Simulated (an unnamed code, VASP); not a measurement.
**One calculation of TiSi2, two programs**

```xyz
6
Lattice="-0.0419 4.0967 4.2409 2.3652 -0.0332 4.2496 2.3659 4.1061 -0.0325" Properties=species:S:1:pos:R:3 pbc="T T T"
Ti    3.5169    6.1271    6.3435
Ti    2.3446    4.0848    4.2290
Si    1.1792    0.6670    2.1214
Si    1.1654    3.4178    2.1076
Si    2.3583    1.3422    4.2427
Si    2.3309    6.8273    4.2153
```

Change from the starting cell: equal xy, yz and zx shear strains of -1 %, PAW files.

Alike in both runs: task electric field gradients; functional PBEsol; k mesh 8 × 8 × 8; occupations fermi-dirac, width 0.08 eV; no spin polarisation.

```csv
,VASP,unnamed code
version,VASP 6.6.1,unnamed code
potentials or method,"VASP PAW PBE potentials, release 64 (Ti_sv, Si)","PAW with the unnamed code's default frozen-core files, scalar-relativistic"
plane-wave cutoff (eV),520,420
valence electrons in the cell,40,40
```

```csv
,VASP,unnamed code,unnamed code less VASP
pressure (GPa),-1.6,-1.7,-0.13
"traceless stress, the component that is largest in VASP (GPa)",1.59,1.58,-0.002
rms of the force components (eV/Å),0.094,0.093,-0.0002
size of Vzz on the site where it differs most (V/Å²),10.7,11.5,+0.88
```

VASP's potentials were made for PBE, not for PBEsol. Atom by atom the forces differ by 0.000 eV/Å (rms over components).

How long it took:

- unnamed code: 22 s of wall time on 2 threads of an Arm Neoverse V1, started by `dft run input.yaml --threads 2 --pin off --max-ram 8192MiB --backend cpu --events-out ev --progress --plain --runs-dir out`.

Each run was timed once on a shared host, so it is rough. A time includes anything else that the run computed. The unnamed code was a development build.
